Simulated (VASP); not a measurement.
Wanted: the native input for a VASP 6.6.1 run.

| Property | Result |
| --- | --- |
| Task | single point |
| Functional | r2SCAN |
| Potentials or basis | VASP PAW PBE potentials, release 64 (B, N) |
| Cutoff | 660 eV |
| k mesh | 12 × 12 × 4 |
| Occupations | fermi-dirac, width 0.02 eV |
| Spin | no spin polarisation |
| Dipole correction | no |
| Further INCAR settings | ALGO = Normal; EDIFF = 1e-06; NBANDS = 16 |

The system is BN.

```
CELL_PARAMETERS angstrom
2.54915 0.00000 0.00000
-1.27457 2.20763 0.00000
0.00000 0.00000 7.01370
ATOMIC_POSITIONS crystal
B 0.33333 0.66667 0.25000
B 0.66667 0.33333 0.75000
N 0.33333 0.66667 0.75000
N 0.66667 0.33333 0.25000
```

These files were run (other wordings do the same):

POSCAR

```
BN
1.0
    2.5491468715     -0.0000000029      0.0000000000
   -1.2745734333      2.2076259501      0.0000000000
    0.0000000000      0.0000000000      7.0136952600
B N
2 2
Direct
    0.3333333333      0.6666666667      0.2500000000
    0.6666666667      0.3333333333      0.7500000000
    0.3333333333      0.6666666667      0.7500000000
    0.6666666667      0.3333333333      0.2500000000
```

INCAR.step1

```
ALGO = Normal
EDIFF = 1E-5
ENCUT = 660
GGA = PE
GGA_COMPAT = False
ISMEAR = -1
LASPH = True
LCHARG = False
LREAL = False
LWAVE = True
NBANDS = 16
NELM = 120
PREC = Accurate
SIGMA = 0.02
```

INCAR.step2

```
ALGO = Normal
EDIFF = 1E-6
ENCUT = 660
GGA_COMPAT = False
ISIF = 2
ISMEAR = -1
ISTART = 1
LASPH = True
LCHARG = True
LELF = True
LMIXTAU = True
LREAL = False
LVHAR = True
LWAVE = False
METAGGA = R2SCAN
NBANDS = 16
NELM = 120
PREC = Accurate
SIGMA = 0.02
```

KPOINTS

```
k-points
0
Gamma
  12 12 4
```

Potentials or basis: VASP PAW PBE potentials, release 64 (B, N).

Command:

```bash
$ cat potpaw_PBE.64/B/POTCAR potpaw_PBE.64/N/POTCAR > POTCAR
$ cp INCAR.step1 INCAR
$ mpirun -np 1 vasp_std > vasp.out
$ cp INCAR.step2 INCAR
$ mpirun -np 1 vasp_std > vasp.out
```

It gave:

```yaml
Pressure: -12.1 GPa
Band_gap_on_the_k_mesh: 4.85 eV (least direct gap 5.22 eV)
```

Caveat: the stress differs along the axes, from -18 to -1 GPa; the PAW data sets were made with another functional, which shifts forces and pressure a little.

Run time: 2.5 min on 1 thread of Intel Xeon 8259CL (shared host), peak memory 0.2 GiB.
